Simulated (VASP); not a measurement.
# BaZrO3 (Pm-3m) in VASP: notebook

The runs below take BaZrO3 through single point, with PBE.

All numbers are computed with VASP 6.6.1; they aren't measurements. Logs are shortened: lines on timing, memory, paths and dates and some standing lists are left out, and cuts for length are marked.

## (1) The cell of the first run

Symmetry: Pm-3m, No. 221, cubic system. Conventional cell: a = 4.227 Å, b = 4.227 Å, c = 4.227 Å, α = 90.00°, β = 90.00°, γ = 90.00°. Ba (site symmetry m-3m) has 12 O at 2.99 Å and 8 Zr at 3.66 Å within 3.9 Å. O (site symmetry 4/mmm) has 2 Zr at 2.11 Å within 2.8 Å. Zr (site symmetry m-3m) has 6 O at 2.11 Å within 2.8 Å.

## (2) Single point, PBE

INCAR reads:

```
PREC = Accurate
ENCUT = 600
EDIFF = 1E-6
ISMEAR = 0
SIGMA = 0.1
LREAL = False
LASPH = True
NELM = 120
ALGO = Normal
ISIF = 2
LWAVE = False
LCHARG = False
GGA = PE
NBANDS = 28
GGA_COMPAT = False
```

KPOINTS reads:

```
Automatic mesh
0
Gamma
  4 4 4
```

POSCAR reads:

```
BaZrO3
1.0
    4.2272125848      0.0000000000      0.0000000000
    0.0000000000      4.2272125848      0.0000000000
    0.0000000000      0.0000000000      4.2272125848
Ba O Zr
1 3 1
Direct
    0.0000000000      0.0000000000      0.0000000000
    0.5000000000      0.5000000000      0.0000000000
    0.0000000000      0.5000000000      0.5000000000
    0.5000000000      0.0000000000      0.5000000000
    0.5000000000      0.5000000000      0.5000000000
```

Potentials or basis: VASP PAW PBE potentials, release 64 (Ba_sv, O, Zr_sv).

Run with:

```bash
> cat potpaw_PBE.64/Ba_sv/POTCAR potpaw_PBE.64/O/POTCAR potpaw_PBE.64/Zr_sv/POTCAR > POTCAR
> mpirun -np 1 vasp_std > vasp.out
```

OUTCAR:

```text
PREC = Accurate
   ENCUT = 600
   EDIFF = 1E-6
   ISMEAR = 0
   LREAL = False
   LASPH = True
   NELM = 120
   ISIF = 2
   GGA = PE

 ion  position               nearest neighbor table
   1  0.000  0.000  0.000-   2 2.99   3 2.99   4 2.99   3 2.99   4 2.99   2 2.99   3 2.99   3 2.99
                             2 2.99   4 2.99   4 2.99   2 2.99   5 3.66   5 3.66   5 3.66   5 3.66
   2  0.500  0.500  0.000-   5 2.11   5 2.11   1 2.99   1 2.99   1 2.99   1 2.99
   3  0.000  0.500  0.500-   5 2.11   5 2.11   1 2.99   1 2.99   1 2.99   1 2.99
   4  0.500  0.000  0.500-   5 2.11   5 2.11   1 2.99   1 2.99   1 2.99   1 2.99
   5  0.500  0.500  0.500-   2 2.11   3 2.11   4 2.11   2 2.11   4 2.11   3 2.11   1 3.66   1 3.66
                             1 3.66   1 3.66   1 3.66   1 3.66   1 3.66   1 3.66

  LATTYP: Found a simple cubic cell.
 ALAT       =     4.2272125848

  Lattice vectors:

 A1 = (   4.2272125848,   0.0000000000,   0.0000000000)
 A2 = (   0.0000000000,   4.2272125848,   0.0000000000)
 A3 = (   0.0000000000,   0.0000000000,   4.2272125848)

Analysis of symmetry for initial positions (statically):
=====================================================================
 Subroutine PRICEL returns:
 Original cell was already a primitive cell.

 Routine SETGRP: Setting up the symmetry group for a
 simple cubic supercell.

 Subroutine GETGRP returns: Found 48 space group operations
 (whereof 48 operations were pure point group operations)
 out of a pool of 48 trial point group operations.

The static configuration has the point symmetry O_h .

Analysis of symmetry for dynamics (positions and initial velocities):
=====================================================================
 Subroutine PRICEL returns:
 Original cell was already a primitive cell.

 Routine SETGRP: Setting up the symmetry group for a
 simple cubic supercell.

 Subroutine GETGRP returns: Found 48 space group operations
 (whereof 48 operations were pure point group operations)
 out of a pool of 48 trial point group operations.

The dynamic configuration has the point symmetry O_h .

 Subroutine INISYM returns: Found 48 space group operations
 (whereof 48 operations are pure point group operations),
 and found     1 'primitive' translations

----------------------------------------------------------------------------------------

                                     Primitive cell

  volume of cell :      75.5374

  direct lattice vectors                    reciprocal lattice vectors
     4.227212585  0.000000000  0.000000000     0.236562505  0.000000000  0.000000000
     0.000000000  4.227212585  0.000000000     0.000000000  0.236562505  0.000000000
     0.000000000  0.000000000  4.227212585     0.000000000  0.000000000  0.236562505

  length of vectors
     4.227212585  4.227212585  4.227212585     0.236562505  0.236562505  0.236562505

  position of ions in fractional coordinates (direct lattice)
     0.000000000  0.000000000  0.000000000
     0.500000000  0.500000000  0.000000000
     0.000000000  0.500000000  0.500000000
     0.500000000  0.000000000  0.500000000
     0.500000000  0.500000000  0.500000000

  ion indices of the primitive-cell ions
   primitive index   ion index
                 1           1
                 2           2
                 3           3
                 4           4
                 5           5

----------------------------------------------------------------------------------------

 KPOINTS: Automatic mesh

Automatic generation of k-mesh.
 Grid dimensions read from file:
 generate k-points for:    4    4    4

 Generating k-lattice:

  Cartesian coordinates                     Fractional coordinates (reciprocal lattice)
     0.059140626  0.000000000  0.000000000     0.250000000  0.000000000  0.000000000
     0.000000000  0.059140626  0.000000000     0.000000000  0.250000000  0.000000000
     0.000000000  0.000000000  0.059140626     0.000000000  0.000000000  0.250000000

  Length of vectors
     0.059140626  0.059140626  0.059140626

  Shift w.r.t. Gamma in fractional coordinates (k-lattice)
     0.000000000  0.000000000  0.000000000

 Subroutine IBZKPT returns following result:
 ===========================================

 Found     10 irreducible k-points:

 Following reciprocal coordinates:
            Coordinates               Weight
  0.000000  0.000000  0.000000      1.000000
  0.250000  0.000000  0.000000      6.000000
  0.500000  0.000000  0.000000      3.000000
  0.250000  0.250000  0.000000     12.000000
  0.500000  0.250000  0.000000     12.000000
  0.500000  0.500000  0.000000      3.000000
  0.250000  0.250000  0.250000      8.000000
  0.500000  0.250000  0.250000     12.000000
  0.500000  0.500000  0.250000      6.000000
  0.500000  0.500000  0.500000      1.000000
   k-points           NKPTS =     10   k-points in BZ     NKDIM =     10   number of bands    NBANDS=     28
   number of dos      NEDOS =    301   number of ions     NIONS =      5
   total plane-waves  NPLWV =  46656
   dimension x,y,z NGX =    36 NGY =   36 NGZ =   36
   dimension x,y,z NGXF=    72 NGYF=   72 NGZF=   72
   ions per type =               1   3   1
   NGX,Y,Z   is equivalent  to a cutoff of  14.16, 14.16, 14.16 a.u.
   NGXF,Y,Z  is equivalent  to a cutoff of  28.32, 28.32, 28.32 a.u.
 SYSTEM =  unknown system
   PREC   = accura    normal or accurate (medium, high low for compatibility)
   ISTART =      0    job   : 0-new  1-cont  2-samecut
   ICHARG =      2    charge: 1-file 2-atom 10-const
   ISPIN  =      1    spin polarized calculation?
   LNONCOLLINEAR =      F non collinear calculations
   LSORBIT =      F    spin-orbit coupling
   LASPH  =      T    aspherical Exc in radial PAW
   ENCUT  =  600.0 eV  44.10 Ry    6.64 a.u.   8.44  8.44  8.44*2*pi/ulx,y,z
   NELM   =    120;   NELMIN=  2; NELMDL= -5     # of ELM steps
   EDIFF  = 0.1E-05   stopping-criterion for ELM
   LREAL  =      F    real-space projection
   EDIFFG = 0.1E-04   stopping-criterion for IOM
   NSW    =      0    number of steps for IOM
   IBRION =     -1    ionic relax: 0-MD 1-quasi-New 2-CG
   NFREE  =      0    steps in history (QN), initial steepest desc. (CG)
   ISIF   =      2    stress and relaxation
   ISYM   =      2    0-nonsym 1-usesym 2-fastsym
   POTIM  = 0.5000    time-step for ionic-motion
   TEBEG  =    0.0;   TEEND  =   0.0 temperature during run
   PSTRESS=    0.0 pullay stress
   NELECT =      40.0000    total number of electrons
   NUPDOWN=      -1.0000    fix difference up-down
   EMIN   =  10.00;   EMAX   =-10.00  energy-range for DOS
   EFERMI =   0.00;   METHOD = LEGACY
   ISMEAR =     0;   SIGMA  =   0.10  broadening in eV -4-tet -1-fermi 0-gaus
   EFERMI_NEDOS =   21; number of points for ismear=-14 and -15
   IALGO  =     38    algorithm
   IMIX   =      4    mixing-type and parameters
     AMIX     =   0.40;   BMIX     =  1.00
     AMIX_MAG =   1.60;   BMIX_MAG =  1.00
  volume/ion in A,a.u.               =      15.11       101.95
  Fermi-wavevector in a.u.,A,eV,Ry     =   1.324466  2.502877 23.867470  1.754210
  Thomas-Fermi vector in A             =   2.453998
   LORBIT       =      0    0 simple, 1 ext, 2 COOP (PROOUT), +10 PAW based schemes
   GGA     = PE    functional components
   LHFCALC =     F    Hartree Fock is set to
   AEXX    =    0.0000 exact exchange contribution
   IVDW    =     0    specifies the selected vdW correction
   LEPSILON=     F    determine dielectric tensor
   LRPA    =     F    only Hartree local field effects (RPA)
 non-spin polarized calculation
 Gauss-broadening in eV      SIGMA  =   0.10
  energy-cutoff  :      600.00
  volume of cell :       75.54
 maximum number of plane-waves:      2560
 NGX is ok and might be reduce to    36
   NGX = 17   NGY = 17   NGZ = 17

 number of electron      40.0000022 magnetization

 Free energy of the ion-electron system (eV)
  ---------------------------------------------------
  ext. energy  EPLUGINS =         0.00000000
  ---------------------------------------------------
  free energy    TOTEN  =       -41.72119115 eV

  energy without entropy =      -41.72119115  energy(sigma->0) =      -41.72119115

 E-fermi :   4.0856     XC(G=0): -10.6424

 val. band max:        3.6101003660   @ k =   0.5000   0.5000   0.5000
 cond. band min:       6.7371963795   @ k =   0.0000   0.0000   0.0000
 fundamental gap:      3.1270960135
 Fermi energy:         4.0856381661

 k-point     1 :       0.0000    0.0000    0.0000
  band No.  band energies     occupation
      1     -43.5791      2.00000
      2     -21.7860      2.00000
      3     -21.7058      2.00000
      4     -21.7058      2.00000
      5     -21.7058      2.00000
      6     -12.7168      2.00000
[... 20 lines left out ...]
     27      10.7824      0.00000
     28      10.7824      0.00000

 k-point     2 :       0.2500    0.0000    0.0000
  band No.  band energies     occupation
      1     -43.5777      2.00000
      2     -21.9383      2.00000
      3     -21.7028      2.00000
      4     -21.7028      2.00000
      5     -21.6377      2.00000
      6     -12.7558      2.00000
[... 20 lines left out ...]
     27      10.7813      0.00000
     28      11.3703      0.00000

 k-point     3 :       0.5000    0.0000    0.0000
  band No.  band energies     occupation
      1     -43.5763      2.00000
      2     -22.0530      2.00000
      3     -21.6998      2.00000
      4     -21.6998      2.00000
      5     -21.6020      2.00000
      6     -12.8581      2.00000
[... 20 lines left out ...]
     27      10.8163      0.00000
     28      11.9612      0.00000

 k-point     4 :       0.2500    0.2500    0.0000
  band No.  band energies     occupation
      1     -43.5763      2.00000
      2     -21.9293      2.00000
      3     -21.8149      2.00000
      4     -21.6999      2.00000
      5     -21.6236      2.00000
      6     -12.6442      2.00000
[... 144 lines left out ...]
     27      11.0937      0.00000
     28      12.2154      0.00000

 k-point     9 :       0.5000    0.5000    0.2500
  band No.  band energies     occupation
      1     -43.5720      2.00000
      2     -21.9154      2.00000
      3     -21.9154      2.00000
      4     -21.8054      2.00000
      5     -21.6880      2.00000
      6     -12.0812      2.00000
[... 20 lines left out ...]
     27      11.5697      0.00000
     28      12.8205      0.00000

 k-point    10 :       0.5000    0.5000    0.5000
  band No.  band energies     occupation
      1     -43.5706      2.00000
      2     -21.9113      2.00000
      3     -21.9113      2.00000
      4     -21.9113      2.00000
      5     -21.6720      2.00000
      6     -11.5763      2.00000
[... 20 lines left out ...]
     27      12.5853      0.00000
     28      12.5853      0.00000

------------------------ aborting loop because EDIFF is reached ----------------------------------------

  FORCE on cell =-STRESS in cart. coord.  units (eV):
  Direction    XX          YY          ZZ          XY          YZ          ZX
  --------------------------------------------------------------------------------------
  -------------------------------------------------------------------------------------
  Total        0.3810565      0.3810565      0.3810565     -0.0000000      0.0000000     -0.0000000
  in kB        8.0823498      8.0823498      8.0823498     -0.0000000      0.0000000     -0.0000000
  external PRESSURE =       8.0823498 kB  Pullay stress =       0.0000000 kB

 VOLUME and BASIS-vectors are now :
 -----------------------------------------------------------------------------
  energy-cutoff  :      600.00
  volume of cell :       75.54
      direct lattice vectors                 reciprocal lattice vectors
     4.227212585  0.000000000  0.000000000     0.236562505  0.000000000  0.000000000
     0.000000000  4.227212585  0.000000000     0.000000000  0.236562505  0.000000000
     0.000000000  0.000000000  4.227212585     0.000000000  0.000000000  0.236562505

 POSITION                                       TOTAL-FORCE (eV/Angst)
 -----------------------------------------------------------------------------------
      0.00000      0.00000      0.00000         0.000000      0.000000      0.000000
      2.11361      2.11361      0.00000         0.000000      0.000000      0.000000
      0.00000      2.11361      2.11361         0.000000      0.000000      0.000000
      2.11361      0.00000      2.11361         0.000000      0.000000      0.000000
      2.11361      2.11361      2.11361         0.000000      0.000000      0.000000
 -----------------------------------------------------------------------------------
    total drift:                                0.000000      0.000000      0.000000

  FREE ENERGIE OF THE ION-ELECTRON SYSTEM (eV)
  ---------------------------------------------------
  free  energy   TOTEN  =       -41.7211911466 eV

  energy  without entropy=      -41.7211911466  energy(sigma->0) =      -41.72119115
```

Run time: 86 s. Hardware: 1 thread of AMD EPYC, shared host; peak memory 0.18 GiB.

What came out:

```
Free energy            : -41.7212 eV
Pressure               : 0.8 GPa
Band gap on the k mesh : 3.13 eV (least direct gap 3.38 eV)
```

Caveat: spin-orbit coupling is left out, which moves the levels of the heavy elements. A k mesh can miss the band edges.

## (3) Single point, PBE

INCAR reads:

```
  ALGO = Normal
  EDIFF = 1E-6
  ENCUT = 600
  GGA = PE
  GGA_COMPAT = F
  ISIF = 2
  ISMEAR = 0
  LASPH = T
  LCHARG = F
  LREAL = F
  LWAVE = F
  NBANDS = 28
  NELM = 120
  PREC = Accurate
  SIGMA = 0.02
```

KPOINTS reads:

```
k-points
0
Gamma
  6 6 6
```

POSCAR is that of step 2.

Potentials or basis: VASP PAW PBE potentials, release 64 (Ba_sv, O, Zr_sv).

Run with:

```bash
> cat potpaw_PBE.64/Ba_sv/POTCAR potpaw_PBE.64/O/POTCAR potpaw_PBE.64/Zr_sv/POTCAR > POTCAR
> mpirun -np 1 vasp_std > vasp.out
```

Run time: 2.7 min. Hardware: 1 thread of AMD EPYC, shared host; peak memory 0.2 GiB.

It converged, with:

```yaml
Free_energy: -41.7310 eV
Pressure: 0.8 GPa
Band_gap_on_the_k_mesh: 3.13 eV (least direct gap 3.38 eV)
```

Levels at points of the mesh, in eV from the valence-band top:
| k point | band 16 | band 17 | band 18 | band 19 | band 20 | band 21 | band 22 | band 23 | band 24 | band 25 |
| --- | --- | --- | --- | --- | --- | --- | --- | --- | --- | --- |
| (0.00, 0.00, 0.00) | -0.95 | -0.95 | -0.25 | -0.25 | -0.25 | 3.13 | 3.13 | 3.13 | 4.62 | 4.62 |
| (0.50, 0.00, 0.00) | -1.69 | -1.69 | -1.61 | -0.49 | -0.49 | 3.55 | 5.54 | 5.54 | 6.34 | 6.56 |
| (0.50, 0.50, 0.00) | -2.32 | -0.93 | -0.93 | -0.85 | -0.07 | 5.52 | 5.52 | 6.31 | 6.34 | 7.51 |
| (0.50, 0.50, 0.50) | -2.52 | -2.52 | 0.00 | 0.00 | 0.00 | 5.88 | 5.88 | 5.88 | 6.78 | 6.78 |

Caveat: spin-orbit coupling is left out, which moves the levels of the heavy elements.

## (4) Single point, PBE

INCAR reads:

```
SYSTEM = BaZrO3
  PREC = Accurate
  ENCUT = 600
  EDIFF = 1E-6
  ISMEAR = 0
  SIGMA = 0.02
  LREAL = .FALSE.
  LASPH = .TRUE.
  NELM = 120
  ALGO = Normal
  ISIF = 2
  LWAVE = .FALSE.
  LCHARG = .TRUE.
  GGA = PE
  LELF = .TRUE.
  LVHAR = .TRUE.
  NBANDS = 28
  GGA_COMPAT = .FALSE.
```

KPOINTS reads:

```
regular mesh
0
G
  6 6 6
  0 0 0
```

POSCAR is that of step 3.

Run with:

```bash
> cat potpaw_PBE.64/Ba_sv/POTCAR potpaw_PBE.64/O/POTCAR potpaw_PBE.64/Zr_sv/POTCAR > POTCAR
> mpirun -np 1 vasp_std > vasp.out
```

Run time: 2.7 min. Hardware: 1 thread of AMD EPYC, shared host; peak memory 0.2 GiB.

It converged, with:

* Free energy: -41.7310 eV
* Pressure: 0.8 GPa
* Band gap on the k mesh: 3.13 eV (least direct gap 3.38 eV)

Levels at points of the mesh, in eV from the valence-band top:
| k point | band 17 | band 18 | band 19 | band 20 | band 21 | band 22 | band 23 | band 24 |
| --- | --- | --- | --- | --- | --- | --- | --- | --- |
| (0.00, 0.00, 0.00) | -0.95 | -0.25 | -0.25 | -0.25 | 3.13 | 3.13 | 3.13 | 4.62 |
| (0.50, 0.00, 0.00) | -1.69 | -1.61 | -0.49 | -0.49 | 3.55 | 5.54 | 5.54 | 6.34 |
| (0.50, 0.50, 0.00) | -0.93 | -0.93 | -0.85 | -0.07 | 5.52 | 5.52 | 6.31 | 6.34 |
| (0.50, 0.50, 0.50) | -2.52 | 0.00 | 0.00 | 0.00 | 5.88 | 5.88 | 5.88 | 6.78 |

Caveat: spin-orbit coupling is left out, which moves the levels of the heavy elements. A k mesh can miss the band edges.
